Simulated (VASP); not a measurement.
# NaCl (I4/mmm) in VASP: single point with HSE06

Aim: the single point of NaCl with HSE06.

All numbers are computed with VASP 6.6.1; they aren't measurements. Logs are shortened: lines on timing, memory, paths and dates and some standing lists are left out, and cuts for length are marked.

**1. The cell of the first run**

Symmetry: I4/mmm, No. 139, tetragonal system. Conventional cell: a = 3.964 Å, b = 3.964 Å, c = 5.892 Å, α = 90.00°, β = 90.00°, γ = 90.00°. Within 3.7 Å of Na (site symmetry 4/mmm) lie 6 Cl at 2.80 to 2.95 Å. Cl (site symmetry 4/mmm) has 6 Na at 2.80 to 2.95 Å within 3.7 Å.

**2. Single point, HSE06 (uniaxial x strain +5.1%)**

File POSCAR:

```
NaCl
1.0
    0.0000000000      2.8026988303      2.8026988303
    2.9459167406      0.0000000000      2.8026988303
    2.9459167406      2.8026988303      0.0000000000
Na Cl
1 1
Direct
    0.0000000000      0.0000000000      0.0000000000
    0.5000000000      0.5000000000      0.5000000000
```

File INCAR.step1:

```
SYSTEM = NaCl
PREC = Accurate
ENCUT = 520
EDIFF = 1E-5
ISMEAR = 0
SIGMA = 0.01
LREAL = .FALSE.
LASPH = .TRUE.
NELM = 80
ALGO = Normal
ISIF = 2
LWAVE = .TRUE.
NBANDS = 14
GGA = PE
```

File INCAR.step2:

```
SYSTEM = NaCl
PREC = Accurate
ENCUT = 520
EDIFF = 1E-6
ISMEAR = 0
SIGMA = 0.01
LREAL = .FALSE.
LASPH = .TRUE.
NELM = 80
ALGO = Normal
ISIF = 2
LWAVE = .FALSE.
LCHARG = .TRUE.
GGA = PE
LHFCALC = .TRUE.
HFSCREEN = 0.2079
PRECFOCK = Normal
LELF = .TRUE.
LVHAR = .TRUE.
NBANDS = 14
ISTART = 1
```

File KPOINTS:

```
regular mesh
0
G
  6 6 6
  0 0 0
```

Potentials or basis: VASP PAW PBE potentials, release 64 (Na_pv, Cl).

Launch:

```bash
cat potpaw_PBE.64/Na_pv/POTCAR potpaw_PBE.64/Cl/POTCAR > POTCAR
cp INCAR.step1 INCAR
mpirun -np 1 vasp_std > vasp.out
cp INCAR.step2 INCAR
mpirun -np 1 vasp_std > vasp.out
```

OUTCAR:

```text
SYSTEM = NaCl
   PREC = Accurate
   ENCUT = 520
   EDIFF = 1E-6
   ISMEAR = 0
   LREAL = .FALSE.
   LASPH = .TRUE.
   NELM = 80
   ISIF = 2
   GGA = PE
   LHFCALC = .TRUE.
   HFSCREEN = 0.2079
   PRECFOCK = Normal
   ISTART = 1

 ion  position               nearest neighbor table
   1  0.000  0.000  0.000-
   2  0.500  0.500  0.500-

  LATTYP: Found a body centered tetragonal cell.
 ALAT       =     3.9636146971
 C/A-ratio  =     1.4864798754

  Lattice vectors:

 A1 = (   2.9459167406,   0.0000000000,   2.8026988303)
 A2 = (   2.9459167406,   0.0000000000,  -2.8026988303)
 A3 = (  -2.9459167406,   2.8026988303,   0.0000000000)

Analysis of symmetry for initial positions (statically):
=====================================================================
 Subroutine PRICEL returns:
 Original cell was already a primitive cell.

 Routine SETGRP: Setting up the symmetry group for a
 body centered tetragonal supercell.

 Subroutine GETGRP returns: Found 16 space group operations
 (whereof 16 operations were pure point group operations)
 out of a pool of 16 trial point group operations.

The static configuration has the point symmetry D_4h.

Analysis of symmetry for dynamics (positions and initial velocities):
=====================================================================
 Subroutine PRICEL returns:
 Original cell was already a primitive cell.

 Routine SETGRP: Setting up the symmetry group for a
 body centered tetragonal supercell.

 Subroutine GETGRP returns: Found 16 space group operations
 (whereof 16 operations were pure point group operations)
 out of a pool of 16 trial point group operations.

The dynamic configuration has the point symmetry D_4h.

 Subroutine INISYM returns: Found 16 space group operations
 (whereof 16 operations are pure point group operations),
 and found     1 'primitive' translations

----------------------------------------------------------------------------------------

                                     Primitive cell

  volume of cell :      46.2811

  direct lattice vectors                    reciprocal lattice vectors
     0.000000000  2.802698830  2.802698830    -0.169726453  0.178399475  0.178399475
     2.945916741  0.000000000  2.802698830     0.169726453 -0.178399475  0.178399475
     2.945916741  2.802698830  0.000000000     0.169726453  0.178399475 -0.178399475

  length of vectors
     3.963614697  4.066146354  4.066146354     0.304072054  0.304072054  0.304072054

  position of ions in fractional coordinates (direct lattice)
     0.000000000  0.000000000  0.000000000
     0.500000000  0.500000000  0.500000000

  ion indices of the primitive-cell ions
   primitive index   ion index
                 1           1
                 2           2

----------------------------------------------------------------------------------------

 KPOINTS: regular mesh

Automatic generation of k-mesh.
 Grid dimensions read from file:
 generate k-points for:    6    6    6

 Generating k-lattice:

  Cartesian coordinates                     Fractional coordinates (reciprocal lattice)
    -0.028287742  0.029733246  0.029733246     0.166666667  0.000000000  0.000000000
     0.028287742 -0.029733246  0.029733246     0.000000000  0.166666667  0.000000000
     0.028287742  0.029733246 -0.029733246     0.000000000  0.000000000  0.166666667

  Length of vectors
     0.050678676  0.050678676  0.050678676

  Shift w.r.t. Gamma in fractional coordinates (k-lattice)
     0.000000000  0.000000000  0.000000000

 Subroutine IBZKPT returns following result:
 ===========================================

 Found     30 irreducible k-points:

 Following reciprocal coordinates:
            Coordinates               Weight
  0.000000  0.000000  0.000000      1.000000
  0.166667  0.000000  0.000000      8.000000
  0.333333  0.000000  0.000000      8.000000
  0.500000  0.000000  0.000000      4.000000
  0.166667  0.166667  0.000000      4.000000
  0.333333  0.166667  0.000000     16.000000
[... 16 lines left out ...]
 -0.333333  0.500000  0.166667      4.000000
  0.333333 -0.333333  0.166667      8.000000
 [... further k-points ...]
   k-points           NKPTS =     30   k-points in BZ     NKDIM =    216   number of bands    NBANDS=     14
   number of dos      NEDOS =    301   number of ions     NIONS =      2
   total plane-waves  NPLWV =  27000
   dimension x,y,z NGX =    30 NGY =   30 NGZ =   30
   dimension x,y,z NGXF=    60 NGYF=   60 NGZF=   60
   ions per type =               1   1
   NGX,Y,Z   is equivalent  to a cutoff of  12.58, 12.27, 12.27 a.u.
   NGXF,Y,Z  is equivalent  to a cutoff of  25.17, 24.53, 24.53 a.u.
 SYSTEM =  NaCl
   PREC   = accura    normal or accurate (medium, high low for compatibility)
   ISTART =      1    job   : 0-new  1-cont  2-samecut
   ICHARG =      0    charge: 1-file 2-atom 10-const
   ISPIN  =      1    spin polarized calculation?
   LNONCOLLINEAR =      F non collinear calculations
   LSORBIT =      F    spin-orbit coupling
   LASPH  =      T    aspherical Exc in radial PAW
   ENCUT  =  520.0 eV  38.22 Ry    6.18 a.u.   7.37  7.56  7.56*2*pi/ulx,y,z
   NELM   =     80;   NELMIN=  2; NELMDL=  0     # of ELM steps
   EDIFF  = 0.1E-05   stopping-criterion for ELM
   LREAL  =      F    real-space projection
   EDIFFG = 0.1E-04   stopping-criterion for IOM
   NSW    =      0    number of steps for IOM
   IBRION =     -1    ionic relax: 0-MD 1-quasi-New 2-CG
   NFREE  =      0    steps in history (QN), initial steepest desc. (CG)
   ISIF   =      2    stress and relaxation
   ISYM   =      3    0-nonsym 1-usesym 2-fastsym
   POTIM  = 0.5000    time-step for ionic-motion
   TEBEG  =    0.0;   TEEND  =   0.0 temperature during run
   PSTRESS=    0.0 pullay stress
   NELECT =      14.0000    total number of electrons
   NUPDOWN=      -1.0000    fix difference up-down
   EMIN   =  10.00;   EMAX   =-10.00  energy-range for DOS
   EFERMI =   0.00;   METHOD = LEGACY
   ISMEAR =     0;   SIGMA  =   0.01  broadening in eV -4-tet -1-fermi 0-gaus
   EFERMI_NEDOS =   21; number of points for ismear=-14 and -15
   IALGO  =     38    algorithm
   IMIX   =      1    mixing-type and parameters
     AMIX     =   0.40;   BMIX     =  1.00
     AMIX_MAG =   1.60;   BMIX_MAG =  1.00
  volume/ion in A,a.u.               =      23.14       156.16
  Fermi-wavevector in a.u.,A,eV,Ry     =   1.098963  2.076739 16.432023  1.207720
  Thomas-Fermi vector in A             =   2.235349
   LORBIT       =      0    0 simple, 1 ext, 2 COOP (PROOUT), +10 PAW based schemes
   GGA     = PE    functional components
   LHFCALC =     T    Hartree Fock is set to
   PRECFOCK=normal    Normal, Fast or Accurate (Low or Medium for compatibility)
   ENCUT4O =  -1.0   cutoff for four orbital integrals eV
   NKREDX  =     1    reduce k-point grid by
   NKREDY  =     1    reduce k-point grid by
   NKREDZ  =     1    reduce k-point grid by
   AEXX    =    0.2500 exact exchange contribution
   HFSCREEN=    0.2079 screening length (either q_TF or 0.3 A-1)
   HFSCREENC=   0.2079 screening length for correlation (either q_TF or 0.3 A-1)
   ENCUTFOCK=  -1.0 apply spherical cutoff to Coloumb kernel
   IVDW    =     0    specifies the selected vdW correction
   LEPSILON=     F    determine dielectric tensor
   LRPA    =     F    only Hartree local field effects (RPA)
 non-spin polarized calculation
 Gauss-broadening in eV      SIGMA  =   0.01
  energy-cutoff  :      520.00
  volume of cell :       46.28
 maximum number of plane-waves:      1267
 NGX is ok and might be reduce to    30

 number of electron      13.9999987 magnetization

 Free energy of the ion-electron system (eV)
  ---------------------------------------------------
  ext. energy  EPLUGINS =         0.00000000
  ---------------------------------------------------
  free energy    TOTEN  =        -7.86912917 eV

  energy without entropy =       -7.86912917  energy(sigma->0) =       -7.86912917

 E-fermi :  -1.7368     XC(G=0):  -6.6910

 val. band max:       -1.8792303650   @ k =   0.0000   0.0000   0.0000
 cond. band min:       4.4447069512   @ k =   0.0000   0.0000   0.0000
 fundamental gap:      6.3239373162
 Fermi energy:        -1.7367560523

 k-point     1 :       0.0000    0.0000    0.0000
  band No.  band energies     occupation
      1     -24.8462      2.00000
      2     -24.8402      2.00000
      3     -24.8402      2.00000
      4     -15.6820      2.00000
      5      -1.9165      2.00000
      6      -1.9165      2.00000
      7      -1.8792      2.00000
      8       4.4447      0.00000
      9      10.4394      0.00000
     10      10.8065      0.00000
     11      10.8065      0.00000
     12      12.6296      0.00000
     13      13.2747      0.00000
     14      14.2390      0.00000

 k-point     2 :       0.1667    0.0000    0.0000
  band No.  band energies     occupation
      1     -24.8493      2.00000
      2     -24.8437      2.00000
      3     -24.8403      2.00000
      4     -15.6022      2.00000
      5      -2.4932      2.00000
      6      -1.9739      2.00000
      7      -1.9712      2.00000
      8       5.2517      0.00000
      9       9.8236      0.00000
     10      10.7981      0.00000
     11      11.1251      0.00000
     12      12.3717      0.00000
     13      12.8137      0.00000
     14      15.3726      0.00000
[... 343 lines left out ...]
      1     -24.8544      2.00000
      2     -24.8543      2.00000
      3     -24.8495      2.00000
      4     -15.2798      2.00000
      5      -3.3421      2.00000
      6      -2.7928      2.00000
      7      -2.7066      2.00000
      8       7.8761      0.00000
      9       8.2404      0.00000
     10      10.1257      0.00000
     11      11.8023      0.00000
     12      14.4204      0.00000
     13      15.6309      0.00000
     14      16.1952      0.00000

 k-point    24 :       0.3333   -0.3333    0.1667
  band No.  band energies     occupation
      1     -24.8584      2.00000
      2     -24.8499      2.00000
      3     -24.8491      2.00000
      4     -15.2921      2.00000
      5      -3.3958      2.00000
      6      -2.9252      2.00000
      7      -2.4068      2.00000
      8       8.2770      0.00000
      9       8.5712      0.00000
     10       9.4177      0.00000
     11      11.2841      0.00000
     12      13.6774      0.00000
     13      15.1283      0.00000
     14      16.7642      0.00000

 [... further k-points ...]

------------------------ aborting loop because EDIFF is reached ----------------------------------------

  FORCE on cell =-STRESS in cart. coord.  units (eV):
  Direction    XX          YY          ZZ          XY          YZ          ZX
  --------------------------------------------------------------------------------------
  -------------------------------------------------------------------------------------
  Total       -0.4131008      0.0300254      0.0300254      0.0000000      0.0000000      0.0000000
  in kB      -14.3008979      1.0394335      1.0394335      0.0000000      0.0000000      0.0000000
  external PRESSURE =      -4.0740103 kB  Pullay stress =       0.0000000 kB

 VOLUME and BASIS-vectors are now :
 -----------------------------------------------------------------------------
  energy-cutoff  :      520.00
  volume of cell :       46.28
      direct lattice vectors                 reciprocal lattice vectors
     0.000000000  2.802698830  2.802698830    -0.169726453  0.178399475  0.178399475
     2.945916741  0.000000000  2.802698830     0.169726453 -0.178399475  0.178399475
     2.945916741  2.802698830  0.000000000     0.169726453  0.178399475 -0.178399475

 POSITION                                       TOTAL-FORCE (eV/Angst)
 -----------------------------------------------------------------------------------
      0.00000      0.00000      0.00000         0.000000      0.000000      0.000000
      2.94592      2.80270      2.80270        -0.000000      0.000000      0.000000
 -----------------------------------------------------------------------------------
    total drift:                               -0.000004     -0.000001     -0.000000

  FREE ENERGIE OF THE ION-ELECTRON SYSTEM (eV)
  ---------------------------------------------------
  free  energy   TOTEN  =        -7.8691291730 eV

  energy  without entropy=       -7.8691291730  energy(sigma->0) =       -7.86912917
```

Run time: 56 min. Hardware: 1 thread of Oxide Virtual Turin-like, shared host; peak memory 0.25 GiB.

Results:

```
Free energy            : -7.8691 eV
Pressure               : -0.4 GPa
Band gap on the k mesh : 6.32 eV
```

Stress tensor (GPa, compression positive):
```
-1.43  0.00  0.00
 0.00  0.10  0.00
 0.00  0.00  0.10
```

Caveat: the cell differs from its parent crystal (uniaxial x strain +5.1%); the PAW data sets were made with another functional, which shifts forces and pressure a little.
